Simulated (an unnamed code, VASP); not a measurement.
One calculation of GaSb, two programs

The input INCAR:

```
PREC     = Accurate       # precision mode
ENCUT    = 400            # plane-wave cutoff, eV
EDIFF    = 1E-6           # SCF threshold, eV
ISMEAR   = 0              # smearing method
SIGMA    = 0.05           # smearing width, eV
LREAL    = False          # projectors in reciprocal space
LASPH    = True           # aspherical terms in the spheres
NELM     = 120            # most SCF steps
ALGO     = Normal         # electronic algorithm
ISIF     = 2              # what is computed and relaxed
LWAVE    = False          # write WAVECAR
LCHARG   = True           # write CHGCAR
LDIPOL   = True         
IDIPOL   = 3            
DIPOL    = 0.5 0.5 0.415
GGA      = PE             # functional
IVDW     = 12             # dispersion correction
LELF     = True           # ELF
LVHAR    = True         
LVACPOTAV= True         
NBANDS   = 26             # bands
GGA_COMPAT= False        
NELMDL   = -8
```

File KPOINTS:

```
regular mesh
0
Gamma
  6 6 1
```

File POSCAR:

```
GaSb
1.0
    4.3491655765      0.0000000000      0.0000000000
   -2.1745827882      3.7664878745      0.0000000000
    0.0000000000      0.0000000000     18.9102903910
Ga Sb
2 2
Direct
    0.3333333333      0.6666666667      0.2752546411
    0.0000000000      1.0000000000      0.5928142910
    0.6666666667      0.3333333333      0.2379656741
    0.3333333333      0.6666666667      0.5555253240
```

Input for the unnamed code:

```yaml
crystal:
  lattice:
    - [4.3491655765, 0.0, 0.0]
    - [-2.1745827882, 3.7664878745, 0.0]
    - [0.0, 0.0, 18.910290391]
  atoms:
    - { symbol: Ga, position: [0.3333333333, 0.6666666667, 0.2752546411] }
    - { symbol: Sb, position: [0.6666666667, 0.3333333333, 0.2379656741] }
    - { symbol: Ga, position: [0.0, 1.0, 0.592814291] }
    - { symbol: Sb, position: [0.3333333333, 0.6666666667, 0.555525324] }
basis:
  ecutwfc: 420
kpoints:
  mp_grid: { grid: [6, 6, 1] }
hamiltonian:
  xc: pbe
  pseudopotentials: { kind: paw, paw: { folder: soft_1 } }
  dispersion: d3bj
scf:
  occupations: { method: gaussian, width: 0.05 }
output:
  forces: true
  eigenvalues: true
efield:
  axis: 3
  dipole_correction: true
  ramp_width: 0.04
```

Alike in both runs: task single point; functional PBE; dispersion D3(BJ); k mesh 6 × 6 × 1; occupations gaussian, width 0.05 eV; no spin polarisation.

|  | VASP | unnamed code |
| --- | --- | --- |
| version | VASP 6.6.1 | unnamed code |
| potentials or method | VASP PAW PBE potentials, release 64 (Ga_d, Sb), cutoff 400 eV | scalar-relativistic, plane waves, PAW |
| valence electrons in the cell | 36 | 56 |

```tsv
	VASP	unnamed code	unnamed code less VASP
gap on the k mesh at the Fermi level (eV)	0.38	0.40	+0.019
least direct gap on the mesh (eV)	0.38	0.40	+0.019
rms of the force components (eV/Å)	0.027	0.022	-0.0054
```

VASP's potentials hold 36 valence electrons a cell and the unnamed code's 56, so a difference there can come from the potentials and not from the codes.

Spin-orbit coupling is off throughout.

Time and hardware:

|  | unnamed code | VASP |
| --- | --- | --- |
| wall time | 8.2 s | not given |
| run on | 1 thread | 1 core |
| processor | Arm Neoverse V2 | Intel Xeon Platinum 8259CL (Skylake/Cascade Lake) |
| launch command | `dft run input.yaml --threads 1 --pin off --max-ram 3072MiB --backend cpu --events-out ev --progress --plain --runs-dir out` | `mpirun -np 1 vasp_std > vasp.out` |

Each time is that of a single run on a host shared with other jobs, which can slow it. A run may also have computed things that aren't shown. The unnamed code was a development build.
